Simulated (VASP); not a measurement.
Here is a VASP 6.6.1 calculation.

File INCAR:

```
PREC = Accurate
ENCUT = 520
EDIFF = 1E-6
ISMEAR = -1
SIGMA = 0.1
LREAL = F
LASPH = T
NELM = 80
ALGO = Normal
ISIF = 2
LWAVE = F
LCHARG = F
GGA = PE
NBANDS = 17
ISYM = 0
```

Contents of KPOINTS:

```
regular mesh
0
Gamma
  12 7 10
```

POSCAR

```
Ni
1.0
    0.0000000000     -1.7584000000     -1.7584000000
   -3.5168000000     -1.7584000000     -1.7584000000
    0.0000000000      1.7584000000     -1.7584000000
Ni
2
Direct
    0.0000000000      0.0000000000      0.0000000000
    0.0000000000      0.5000000000      0.5000000000
```

Potentials or basis: VASP PAW PBE potentials, release 64 (Ni).

The run is started by

```bash
$ cat potpaw_PBE.64/Ni/POTCAR > POTCAR
$ mpirun -np 1 vasp_std > vasp.out
```

Task: Estimate the pressure.

Result: -0.3 GPa.

Task: What does it give for the band gap on the k mesh?

Result: Zero (band 10 reaches 9.37 eV, above the bottom of band 11 at 8.72 eV).

Caveat: the run has no spin polarisation. Spin polarisation is off, so any magnetic state and its effect on volume and gap are missing.

Timing: the PBE single point behind this (2 atoms in its input) took 52 s (wall time) on one MPI rank of AMD EPYC 9R45 (Zen 5). The host was shared, so the time is rough.
